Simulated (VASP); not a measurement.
# RaS (P-6m2) in VASP: further runs

Runs on RaS. Level: PBE. Tasks: single point.

All numbers are computed with VASP 6.6.1; they aren't measurements. Logs are shortened: lines on timing, memory, paths and dates and some standing lists are left out, and cuts for length are marked.

## (1) The cell of the first run

The structure is hexagonal, space group P-6m2 (No. 187). Conventional cell: a = 4.490 Å, b = 4.490 Å, c = 4.100 Å, α = 90.00°, β = 90.00°, γ = 120.00°. Ra (site symmetry -6m2) has 6 S at 3.31 Å and 2 Ra at 4.10 Å within 4.3 Å. S (site symmetry -6m2) has 6 Ra at 3.31 Å and 2 S at 4.10 Å within 4.3 Å.

## (2) Single point, PBE (35.80 Å³/atom)

INCAR reads:

```
  PREC = Accurate
  ENCUT = 500
  EDIFF = 1E-6
  ISMEAR = 0
  SIGMA = 0.05
  LREAL = False
  LASPH = True
  NELM = 120
  ALGO = Normal
  ISIF = 2
  LWAVE = False
  LCHARG = False
  GGA = PE
  NBANDS = 15
  GGA_COMPAT = False
```

KPOINTS reads:

```
Automatic mesh
0
Gamma
  6 6 4
```

POSCAR reads:

```
RaS
1.0
    4.4902616706     -0.0000000001      0.0000000000
   -2.2451308352      3.8886806764      0.0000000000
    0.0000000000      0.0000000000      4.1004499602
Ra S
1 1
Direct
    0.0000000000      0.0000000000      0.0000000000
    0.6666666667      0.3333333333      0.5000000000
```

Potentials or basis: VASP PAW PBE potentials, release 64 (Ra_sv, S).

Launch:

```
> cat potpaw_PBE.64/Ra_sv/POTCAR potpaw_PBE.64/S/POTCAR > POTCAR
> mpirun -np 1 vasp_std > vasp.out
```

OUTCAR:

```text
PREC = Accurate
   ENCUT = 500
   EDIFF = 1E-6
   ISMEAR = 0
   LREAL = False
   LASPH = True
   NELM = 120
   ISIF = 2
   GGA = PE

 ion  position               nearest neighbor table
   1  0.000  0.000  0.000-
   2  0.667  0.333  0.500-

  LATTYP: Found a hexagonal cell.
 ALAT       =     4.4902616706
 C/A-ratio  =     0.9131873064

  Lattice vectors:

 A1 = (   4.4902616706,  -0.0000000001,   0.0000000000)
 A2 = (  -2.2451308352,   3.8886806764,   0.0000000000)
 A3 = (   0.0000000000,   0.0000000000,   4.1004499602)

Analysis of symmetry for initial positions (statically):
=====================================================================
 Subroutine PRICEL returns:
 Original cell was already a primitive cell.

 Routine SETGRP: Setting up the symmetry group for a
 hexagonal supercell.

 Subroutine GETGRP returns: Found 12 space group operations
 (whereof 12 operations were pure point group operations)
 out of a pool of 24 trial point group operations.

The static configuration has the point symmetry D_3h.

Analysis of symmetry for dynamics (positions and initial velocities):
=====================================================================
 Subroutine PRICEL returns:
 Original cell was already a primitive cell.

 Routine SETGRP: Setting up the symmetry group for a
 hexagonal supercell.

 Subroutine GETGRP returns: Found 12 space group operations
 (whereof 12 operations were pure point group operations)
 out of a pool of 24 trial point group operations.

The dynamic configuration has the point symmetry D_3h.

 Subroutine INISYM returns: Found 12 space group operations
 (whereof 12 operations are pure point group operations),
 and found     1 'primitive' translations

----------------------------------------------------------------------------------------

                                     Primitive cell

  volume of cell :      71.5988

  direct lattice vectors                    reciprocal lattice vectors
     4.490261671 -0.000000000  0.000000000     0.222704170  0.128578313  0.000000000
    -2.245130835  3.888680676  0.000000000     0.000000000  0.257156625  0.000000000
     0.000000000  0.000000000  4.100449960     0.000000000  0.000000000  0.243875675

  length of vectors
     4.490261671  4.490261671  4.100449960     0.257156625  0.257156625  0.243875675

  position of ions in fractional coordinates (direct lattice)
     0.000000000  0.000000000  0.000000000
     0.666666667  0.333333333  0.500000000

[... 77 lines left out ...]
   NFREE  =      0    steps in history (QN), initial steepest desc. (CG)
   ISIF   =      2    stress and relaxation
   ISYM   =      2    0-nonsym 1-usesym 2-fastsym
   POTIM  = 0.5000    time-step for ionic-motion
   TEBEG  =    0.0;   TEEND  =   0.0 temperature during run
   PSTRESS=    0.0 pullay stress
   NELECT =      16.0000    total number of electrons
   NUPDOWN=      -1.0000    fix difference up-down
   EMIN   =  10.00;   EMAX   =-10.00  energy-range for DOS
[... 5 lines left out ...]
     AMIX     =   0.40;   BMIX     =  1.00
     AMIX_MAG =   1.60;   BMIX_MAG =  1.00
  volume/ion in A,a.u.               =      35.80       241.59
  Fermi-wavevector in a.u.,A,eV,Ry     =   0.993451  1.877350 13.428194  0.986944
  Thomas-Fermi vector in A             =   2.125333
   LORBIT       =      0    0 simple, 1 ext, 2 COOP (PROOUT), +10 PAW based schemes
   GGA     = PE    functional components
   LHFCALC =     F    Hartree Fock is set to
   AEXX    =    0.0000 exact exchange contribution
   IVDW    =     0    specifies the selected vdW correction
   LEPSILON=     F    determine dielectric tensor
   LRPA    =     F    only Hartree local field effects (RPA)
 non-spin polarized calculation
 Gauss-broadening in eV      SIGMA  =   0.05
  energy-cutoff  :      500.00
  volume of cell :       71.60
 maximum number of plane-waves:      1838
 NGX is ok and might be reduce to    36
   NGX = 17   NGY = 17   NGZ = 15

 number of electron      15.9999999 magnetization

 Free energy of the ion-electron system (eV)
  ---------------------------------------------------
  ext. energy  EPLUGINS =         0.00000000
  ---------------------------------------------------
  free energy    TOTEN  =        -9.11412067 eV

  energy without entropy =       -9.11412067  energy(sigma->0) =       -9.11412067

 E-fermi :   2.9150     XC(G=0):  -8.6059

 val. band max:        2.6538060514   @ k =   0.0000   0.0000   0.0000
 cond. band min:       4.6695971436   @ k =   0.0000   0.0000   0.0000
 fundamental gap:      2.0157910922
 Fermi energy:         2.9149529328

 k-point     1 :       0.0000    0.0000    0.0000
  band No.  band energies     occupation
      1     -25.9335      2.00000
      2      -7.9490      2.00000
      3      -7.5403      2.00000
      4      -7.5403      2.00000
      5      -7.3844      2.00000
      6       1.9480      2.00000
      7       1.9480      2.00000
      8       2.6538      2.00000
      9       4.6696      0.00000
     10       5.2657      0.00000
     11       8.3813      0.00000
     12       8.3813      0.00000
     13       9.8962      0.00000
     14       9.8962      0.00000
[... 347 lines left out ...]
      2      -8.1373      2.00000
      3      -7.9137      2.00000
      4      -7.8096      2.00000
      5      -7.6921      2.00000
      6       0.7545      2.00000
      7       1.5305      2.00000
      8       2.4846      2.00000
      9       7.0222      0.00000
     10       8.2301      0.00000
     11       8.4409      0.00000
     12       8.8851      0.00000
     13      10.8417      0.00000
     14      11.1331      0.00000
     15      11.7429      0.00000

------------------------ aborting loop because EDIFF is reached ----------------------------------------

  FORCE on cell =-STRESS in cart. coord.  units (eV):
  Direction    XX          YY          ZZ          XY          YZ          ZX
  --------------------------------------------------------------------------------------
  -------------------------------------------------------------------------------------
  Total       -0.0080254     -0.0080254     -0.0840042     -0.0000000      0.0000000     -0.0000000
  in kB       -0.1795864     -0.1795864     -1.8797772     -0.0000000      0.0000000     -0.0000000
  external PRESSURE =      -0.7463167 kB  Pullay stress =       0.0000000 kB

 VOLUME and BASIS-vectors are now :
 -----------------------------------------------------------------------------
  energy-cutoff  :      500.00
  volume of cell :       71.60
      direct lattice vectors                 reciprocal lattice vectors
     4.490261671 -0.000000000  0.000000000     0.222704170  0.128578313  0.000000000
    -2.245130835  3.888680676  0.000000000     0.000000000  0.257156625  0.000000000
     0.000000000  0.000000000  4.100449960     0.000000000  0.000000000  0.243875675

 POSITION                                       TOTAL-FORCE (eV/Angst)
 -----------------------------------------------------------------------------------
      0.00000      0.00000      0.00000        -0.000000      0.000000      0.000000
      2.24513      1.29623      2.05022         0.000000     -0.000000      0.000000
 -----------------------------------------------------------------------------------
    total drift:                               -0.000000      0.000000     -0.000000

  FREE ENERGIE OF THE ION-ELECTRON SYSTEM (eV)
  ---------------------------------------------------
  free  energy   TOTEN  =        -9.1141206716 eV

  energy  without entropy=       -9.1141206716  energy(sigma->0) =       -9.11412067
```

stdout:

```text
POSCAR found type information on POSCAR RaS
 POSCAR found :  2 types and       2 ions
 scaLAPACK will be used
 LDA part: xc-table for (Slater+PW92), standard interpolation
 POSCAR, INCAR and KPOINTS ok, starting setup
 FFT: planning ... GRIDC
 FFT: planning ... GRID_SOFT
 FFT: planning ... GRID
 WAVECAR not read
 entering main loop
```

Run time: 22 s. Hardware: 1 thread of AMD EPYC 9R45 (Zen 5), shared host; peak memory 0.17 GiB.

Results:

| Item | Value |
| --- | --- |
| Free energy | -9.1141 eV |
| Pressure | -0.1 GPa |
| Band gap on the k mesh | 2.02 eV |

Caveat: spin-orbit coupling is left out, which moves the levels of the heavy elements.

## (3) Single point, PBE (36.96 Å³/atom)

This run uses another cell than the first one, of 36.96 Å³/atom.

INCAR reads:

```
  ALGO = Normal
  EDIFF = 1E-6
  ENCUT = 500
  GGA = PE
  GGA_COMPAT = F
  ISIF = 2
  ISMEAR = 0
  LASPH = T
  LCHARG = F
  LREAL = F
  LWAVE = F
  NBANDS = 15
  NELM = 120
  PREC = Accurate
  SIGMA = 0.05
```

KPOINTS reads:

```
k-points
0
Gamma
  6 6 4
```

POSCAR reads:

```
RaS
1.0
    4.5557964381     -0.0000000001      0.0000000000
   -2.2778982189      3.9454354499      0.0000000000
    0.0000000000      0.0000000000      4.1124605706
Ra S
1 1
Direct
    0.0000000000      0.0000000000      0.0000000000
    0.6666666667      0.3333333333      0.5000000000
```

Potentials or basis: VASP PAW PBE potentials, release 64 (Ra_sv, S).

Launch:

```
> cat potpaw_PBE.64/Ra_sv/POTCAR potpaw_PBE.64/S/POTCAR > POTCAR
> mpirun -np 1 vasp_std > vasp.out
```

OUTCAR:

```text
EDIFF = 1E-6
   ENCUT = 500
   GGA = PE
   ISIF = 2
   ISMEAR = 0
   LASPH = T
   LREAL = F
   NELM = 120
   PREC = Accurate

 ion  position               nearest neighbor table
   1  0.000  0.000  0.000-
   2  0.667  0.333  0.500-

  LATTYP: Found a hexagonal cell.
 ALAT       =     4.5557964381
 C/A-ratio  =     0.9026875161

  Lattice vectors:

 A1 = (   4.5557964381,  -0.0000000001,   0.0000000000)
 A2 = (  -2.2778982189,   3.9454354499,   0.0000000000)
[... 556 lines left out ...]
     15      11.3167      0.00000

------------------------ aborting loop because EDIFF is reached ----------------------------------------

  FORCE on cell =-STRESS in cart. coord.  units (eV):
  Direction    XX          YY          ZZ          XY          YZ          ZX
  --------------------------------------------------------------------------------------
  -------------------------------------------------------------------------------------
  Total       -0.5657578     -0.5657578     -0.3746067     -0.0000000      0.0000000      0.0000000
  in kB      -12.2625311    -12.2625311     -8.1194228     -0.0000000      0.0000000      0.0000000
  external PRESSURE =     -10.8814950 kB  Pullay stress =       0.0000000 kB

 VOLUME and BASIS-vectors are now :
 -----------------------------------------------------------------------------
  energy-cutoff  :      500.00
  volume of cell :       73.92
      direct lattice vectors                 reciprocal lattice vectors
     4.555796438 -0.000000000  0.000000000     0.219500589  0.126728724  0.000000000
    -2.277898219  3.945435450  0.000000000     0.000000000  0.253457448  0.000000000
     0.000000000  0.000000000  4.112460571     0.000000000  0.000000000  0.243163426

 POSITION                                       TOTAL-FORCE (eV/Angst)
 -----------------------------------------------------------------------------------
      0.00000      0.00000      0.00000        -0.000000      0.000000      0.000000
      2.27790      1.31515      2.05623         0.000000     -0.000000      0.000000
 -----------------------------------------------------------------------------------
    total drift:                               -0.000000      0.000000     -0.000000

  FREE ENERGIE OF THE ION-ELECTRON SYSTEM (eV)
  ---------------------------------------------------
  free  energy   TOTEN  =        -9.1053816044 eV

  energy  without entropy=       -9.1053816044  energy(sigma->0) =       -9.10538160
```

OSZICAR:

```text
N       E                     dE             d eps       ncg     rms          rms(c)
DAV:   1     0.107559376216E+03    0.10756E+03   -0.60500E+03   630   0.883E+02
DAV:   2     0.164203376125E+00   -0.10740E+03   -0.98246E+02   805   0.185E+02
DAV:   3    -0.961610459838E+01   -0.97803E+01   -0.96983E+01   924   0.617E+01
DAV:   4    -0.986798846772E+01   -0.25188E+00   -0.25172E+00  1051   0.119E+01
DAV:   5    -0.987672426658E+01   -0.87358E-02   -0.87357E-02   999   0.165E+00    0.875E+00
DAV:   6    -0.911885854239E+01    0.75787E+00   -0.11344E+00   798   0.536E+00    0.588E+00
DAV:   7    -0.909324225512E+01    0.25616E-01   -0.36301E-01   875   0.301E+00    0.510E+00
DAV:   8    -0.909868465077E+01   -0.54424E-02   -0.32953E-02   976   0.106E+00    0.278E+00
DAV:   9    -0.910464033194E+01   -0.59557E-02   -0.94121E-03   749   0.655E-01    0.513E-01
DAV:  10    -0.910456227660E+01    0.78055E-04   -0.16861E-04   889   0.981E-02    0.181E-01
DAV:  11    -0.910535547021E+01   -0.79319E-03   -0.85920E-04   700   0.167E-01    0.991E-02
DAV:  12    -0.910537285479E+01   -0.17385E-04   -0.23118E-05   861   0.286E-02    0.947E-02
DAV:  13    -0.910538094698E+01   -0.80922E-05   -0.15886E-05   735   0.250E-02    0.995E-03
DAV:  14    -0.910538160436E+01   -0.65738E-06   -0.13308E-06   787   0.791E-03
   1 F= -.91053816E+01 E0= -.91053816E+01  d E =-.411709E-15
```

stdout:

```text
POSCAR found type information on POSCAR RaS
 POSCAR found :  2 types and       2 ions
 scaLAPACK will be used
 LDA part: xc-table for (Slater+PW92), standard interpolation
 POSCAR, INCAR and KPOINTS ok, starting setup
 FFT: planning ... GRIDC
 FFT: planning ... GRID_SOFT
 FFT: planning ... GRID
 WAVECAR not read
 entering main loop
```

It took 22 s on 1 thread of AMD EPYC 9R45 (Zen 5), shared host; peak memory 0.17 GiB.

Results:

* Free energy: -9.1054 eV
* Pressure: -1.1 GPa
* Band gap on the k mesh: 1.99 eV

Caveat: spin-orbit coupling is left out, which moves the levels of the heavy elements.
